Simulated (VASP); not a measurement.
Here is a VASP 6.6.1 calculation.

INCAR

```
ALGO     = Normal         # electronic algorithm
EDIFF    = 1E-8           # SCF threshold, eV
ENCUT    = 520            # plane-wave cutoff, eV
GGA      = PE             # functional
ISIF     = 2              # what is computed and relaxed
ISMEAR   = -1             # smearing method
LASPH    = True           # aspherical terms in the spheres
LCHARG   = False          # write CHGCAR
LEFG     = True         
LREAL    = False          # projectors in reciprocal space
LWAVE    = False          # write WAVECAR
NBANDS   = 9              # bands
NELM     = 60             # most SCF steps
PREC     = Accurate       # precision mode
SIGMA    = 0.03           # smearing width, eV
```

KPOINTS

```
k-points
0
Gamma
  18 18 18
```

Contents of POSCAR:

```
O
1.0
    1.9701479522      0.0000000000      0.0000000000
    0.0000000000      1.9701479522      0.0000000000
    0.0000000000      0.0000000000      1.9701479522
O
1
Direct
    0.0000000000      0.0000000000      0.0000000000
```

Potentials or basis: VASP PAW PBE potentials, release 64 (O).

Launch:

```sh
$ cat potpaw_PBE.64/O/POTCAR > POTCAR
$ mpirun -np 1 vasp_std > vasp.out
```

(1) Estimate the pressure.

(2) Predict the band gap on the k mesh.

Answers

(1) 7.3 GPa.

(2) zero (band 3 reaches 5.27 eV, above the bottom of band 4 at -0.61 eV).

Caveat: without QUAD_EFG the Cq values of the log hold for a quadrupole moment of 1 mb, not for the nuclei.

Timing: the VASP run behind this took 3.4 s on one MPI rank of Intel Xeon 6975P-C (Granite Rapids). The host was shared with other jobs.
